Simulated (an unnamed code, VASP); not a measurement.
**Ni3O2: VASP beside the unnamed code**

INCAR

```
PREC = Accurate
ENCUT = 520
EDIFF = 1E-8
ISMEAR = -1
SIGMA = 0.15
LREAL = False
LASPH = True
NELM = 120
ALGO = Normal
ISIF = 2
LWAVE = False
LCHARG = False
GGA = PS
LEFG = True
NBANDS = 41
GGA_COMPAT = False
```

The input KPOINTS:

```
Automatic mesh
0
Gamma
  12 12 12
```

Contents of POSCAR:

```
Ni3O2
1.0
    2.8548495375      1.6482481490      1.9196009700
   -2.8548495375      1.6482481490      1.9196009700
    0.0000000000     -3.2964962980      1.9196009700
Ni O
3 2
Direct
    0.5000000000     -0.0000014277      1.0000014277
    1.0000014277      0.5000000000     -0.0000014277
   -0.0000014277      1.0000014277      0.5000000000
    0.2771997559      0.2771997559      0.2771997559
    0.7228002441      0.7228002441      0.7228002441
```

Input for the unnamed code:

```yaml
crystal:
  lattice:
    - [2.8548497698, 1.648248283, 1.919600678]
    - [-2.8548497698, 1.648248283, 1.919600678]
    - [0.0, -3.2964965662, 1.9196006779]
  atoms:
    - { symbol: Ni, position: [0.5, -1.4191e-06, 1.0000014191] }
    - { symbol: Ni, position: [1.0000014191, 0.5, -1.4191e-06] }
    - { symbol: Ni, position: [-1.4191e-06, 1.0000014191, 0.5] }
    - { symbol: O, position: [0.2771997102, 0.2771997102, 0.2771997102] }
    - { symbol: O, position: [0.7228002898, 0.7228002898, 0.7228002898] }
basis:
  ecutwfc: 420
kpoints:
  mp_grid: { grid: [12, 12, 12] }
hamiltonian:
  xc: pbesol
scf:
  occupations: { method: fermi_dirac, width: 0.15 }
output:
  forces: true
  stress: true
  eigenvalues: true
  efg: {}
checkpoint:
  read: start.run
  write: ck
  compress: false
  write_wavefunctions: false
  write_every: 100000
```

Alike in both runs: task electric field gradients; functional PBEsol; k mesh 12 × 12 × 12; occupations fermi-dirac, width 0.15 eV; no spin polarisation.

```csv
,VASP,unnamed code
version,VASP 6.6.1,unnamed code
potentials or method,"VASP PAW PBE potentials, release 64 (Ni_sv_GW, O)","scalar-relativistic, plane waves, PAW"
plane-wave cutoff (eV),520,420
valence electrons in the cell,66,66
```

```csv
,VASP,unnamed code,unnamed code less VASP
gap on the k mesh at the Fermi level (eV),none,none,-
rms of the force components (eV/Å),0.013,0.000,-0.0128
size of Vzz on the site where it differs most (V/Å²),15.1,27.4,+12.25
```

VASP's potentials were made for PBE, not for PBEsol. Atom by atom the forces differ by 0.013 eV/Å (rms over components). A gap of «none» marks a metal or a gap that the smearing closes. One of these differences is far larger than is usual between the two programs; its cause wasn't traced. The unnamed code's warnings: structure snapped to symmetry.

Run times:

|  | VASP | unnamed code |
| --- | --- | --- |
| wall time | not given | 4.3 s |
| run on | 1 core | 2 threads |
| processor | Intel Xeon Platinum 8375C (Ice Lake) | Intel Xeon 6975P-C (Granite Rapids) |
| launch command | `mpirun -np 1 vasp_std > vasp.out` | `dft run input.yaml --threads 2 --pin off --max-ram 6144MiB --backend cpu --events-out ev --progress --plain --runs-dir out` |

Each time is that of a single run on a shared host, so it is rough. A time includes anything else that the run computed. The unnamed code was a development build.
